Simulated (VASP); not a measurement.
A run of VASP 6.6.1 is set up as follows.

File INCAR:

```
ALGO = Normal
EDIFF = 1E-6
ENCUT = 500
GGA = CA
GGA_COMPAT = F
ISIF = 2
ISMEAR = 1
LASPH = T
LCHARG = F
LREAL = F
LWAVE = F
NBANDS = 20
NELM = 120
PREC = Accurate
SIGMA = 0.05
```

Contents of KPOINTS:

```
k-points
0
Gamma
  5 5 3
```

The input POSCAR:

```
TiMo
1.0
    1.5935720000     -2.3604230000      0.0000000000
    1.5935720000      2.3604230000      0.0000000000
    0.0000000000      0.0000000000      4.2507220000
Ti Mo
1 1
Direct
    0.5000000000      0.5000000000      0.5000000000
    0.0000000000      0.0000000000      0.0000000000
```

Potentials or basis: VASP PAW LDA potentials, release 64 (Ti_sv, Mo_sv).

Launch:

```bash
$ cat potpaw_LDA.64/Ti_sv/POTCAR potpaw_LDA.64/Mo_sv/POTCAR > POTCAR
$ mpirun -np 1 vasp_std > vasp.out
```

Q: Predict the pressure.

A: -12.5 GPa.

Q: Predict the band gap on the k mesh.

A: Zero (bands 13 and 14 overlap by 0.92 eV).

Stress tensor (GPa, compression positive):
```
-10.65   0.00   0.00
  0.00 -13.55   0.00
  0.00   0.00 -13.45
```

Caveat: the k points lie up to 0.49 Å⁻¹ apart, too coarse for converged energies and pressures of a metal.

The LDA single point behind this (2 atoms in its input) took 10 s on one MPI rank of Intel Xeon 8481C. The host was shared, so the time is rough.
